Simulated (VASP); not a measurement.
C, 4 atoms in the cell. It takes space group P6_3/mmc (No. 194, hexagonal). Conventional cell: a = 2.503 Å, b = 2.503 Å, c = 4.169 Å, α = 90.00°, β = 90.00°, γ = 120.00°. C (site symmetry 3m) has 4 C at 1.54 to 1.56 Å within 2.0 Å. 

- Program: VASP 6.6.1
- Task: single point
- Functional: r2SCAN
- Potentials or basis: VASP PAW PBE potentials, release 64 (C)
- Cutoff: 660 eV
- k mesh: 6 × 6 × 4
- Occupations: gaussian, width 0.01 eV
- Spin: no spin polarisation
- Dipole correction: no
- Further INCAR settings: ALGO = Normal; EDIFF = 1e-06; NBANDS = 16

Potentials or basis: VASP PAW PBE potentials, release 64 (C).

Launch:

```console
$ cat potpaw_PBE.64/C/POTCAR > POTCAR
$ cp INCAR.step1 INCAR
$ mpirun -np 1 vasp_std > vasp.out
$ cp INCAR.step2 INCAR
$ mpirun -np 1 vasp_std > vasp.out
```

Hardware: 1 thread of AMD EPYC 7R43 64-Core Processor (Zen 3), on a shared host.

How long does it take, and how much memory?

Run time: 81 s on 1 thread of AMD EPYC 7R43 64-Core Processor (Zen 3) (shared host), peak memory 0.11 GiB. Counts: k points 21.
